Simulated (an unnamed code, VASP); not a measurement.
One calculation of MoS2, two programs

File INCAR:

```
PREC = Accurate
ENCUT = 600
EDIFF = 1E-6
ISMEAR = 0
SIGMA = 0.02
LREAL = False
LASPH = True
NELM = 80
ALGO = Normal
ISIF = 3
LWAVE = False
LCHARG = False
GGA = PS
IBRION = 2
NSW = 100
EDIFFG = -0.005
```

Contents of KPOINTS:

```
regular mesh
0
Gamma
  12 12 4
```

The input POSCAR:

```
MoS2
1.0
    3.1407516797      0.0000000000      0.0000000000
   -1.5703758399      2.7199707416      0.0000000000
    0.0000000000      0.0000000000     12.5342799261
Mo S
2 4
Direct
    0.3333333333      0.6666666667      0.2500000000
    0.6666666667      0.3333333333      0.7500000000
    0.3333333333      0.6666666667      0.6255849278
    0.6666666667      0.3333333333      0.1255849278
    0.3333333333      0.6666666667      0.8744150722
    0.6666666667      0.3333333333      0.3744150722
```

Input for the unnamed code:

```yaml
crystal:
  lattice:
    - [3.1407516797, 0.0, 0.0]
    - [-1.5703758399, 2.7199707416, 0.0]
    - [0.0, 0.0, 12.5342799261]
  atoms:
    - { symbol: Mo, position: [0.3333333333, 0.6666666667, 0.25] }
    - { symbol: Mo, position: [0.6666666667, 0.3333333333, 0.75] }
    - { symbol: S, position: [0.3333333333, 0.6666666667, 0.6255849278] }
    - { symbol: S, position: [0.6666666667, 0.3333333333, 0.1255849278] }
    - { symbol: S, position: [0.3333333333, 0.6666666667, 0.8744150722] }
    - { symbol: S, position: [0.6666666667, 0.3333333333, 0.3744150722] }
basis:
  ecutwfc: 420
kpoints:
  mp_grid: { grid: [12, 12, 4] }
hamiltonian:
  xc: pbesol
scf:
  occupations: { method: gaussian, width: 0.02 }
output:
  forces: true
  stress: true
  eigenvalues: true
relax:
  adjacent_minimum: "off"
  f_tol: 0.005
  max_steps: 80
  cell: { stress_tol: 0.05 }
```

Alike in both runs: task relaxation of cell and atoms; functional PBEsol; k mesh 12 × 12 × 4; occupations gaussian, width 0.02 eV; no spin polarisation.

```csv
,VASP,unnamed code
version,VASP 6.6.1,unnamed code
potentials or method,"VASP PAW PBE potentials, release 64 (Mo_sv, S)","scalar-relativistic, plane waves, PAW"
plane-wave cutoff (eV),600,420
valence electrons in the cell,52,52
```

|  | VASP | unnamed code | unnamed code less VASP |
| --- | --- | --- | --- |
| gap on the k mesh at the Fermi level, each at its own relaxed structure (eV) | 0.97 | 0.98 | +0.002 |
| relaxed volume (Å³/atom) | 17.85 | 17.91 | +0.055 |
| relaxed length of the cell vector where the two differ most in proportion (Å) | 12.532 | 12.570 | +0.0379 |

VASP's potentials were made for PBE, not for PBEsol.

How long it took:

- unnamed code: 15 s of wall time on 2 threads of an AMD EPYC 7R43 (Zen 3), started by `dft run input.yaml --threads 2 --pin off --max-ram 4096MiB --backend cpu --events-out ev --progress --plain --runs-dir out`.

Each run was timed once on a host shared with other jobs, which can slow it. The unnamed code's time covers its whole relaxation, of 4 steps. The unnamed code was a development build. These times show the scale of the cost.
